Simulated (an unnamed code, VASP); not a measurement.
## PbF2 in VASP and in the unnamed code

```
CELL_PARAMETERS angstrom
0.00000 2.96044 3.09425
2.96044 0.00000 3.09425
2.96044 2.96044 0.00000
ATOMIC_POSITIONS crystal
Pb 0.00000 0.00000 0.00000
F 0.25000 0.25000 0.25000
F 0.75000 0.75000 0.75000
```

Change from the starting cell: uniaxial_z strain +4.5%.

Alike in both runs: task single point; functional r2SCAN; k mesh 8 × 8 × 8; no spin polarisation.

|  | VASP | unnamed code |
| --- | --- | --- |
| version | VASP 6.6.1 | unnamed code |
| potentials or method | VASP PAW PBE potentials, release 64 (Pb_d, F) | plane waves, PAW |
| plane-wave cutoff (eV) | 520 | 500 |
| occupations | gaussian, width 0.01 eV | fixed |
| valence electrons in the cell | 28 | 28 |

```csv
,VASP,unnamed code,unnamed code less VASP
gap on the k mesh at the Fermi level (eV),4.82,4.82,+0.001
pressure (GPa),-3.2,-3.1,+0.11
"traceless stress, the component that is largest in VASP (GPa)",-1.66,-1.67,-0.004
```

VASP's potentials were made for PBE, not for r2SCAN.

Neither program's run includes spin-orbit coupling.

Cost of the runs:

- unnamed code: 3.5 s of wall time on 4 threads of an Arm Neoverse V1, started by `dft run input.yaml --threads 4 --pin off --max-ram 3686MiB --backend cpu --events-out ev --progress --plain --runs-dir out`.

Each time is that of a single run on a shared host, so it is rough. A run may also have computed things that aren't shown. The unnamed code was a development build. These times show the scale of the cost.
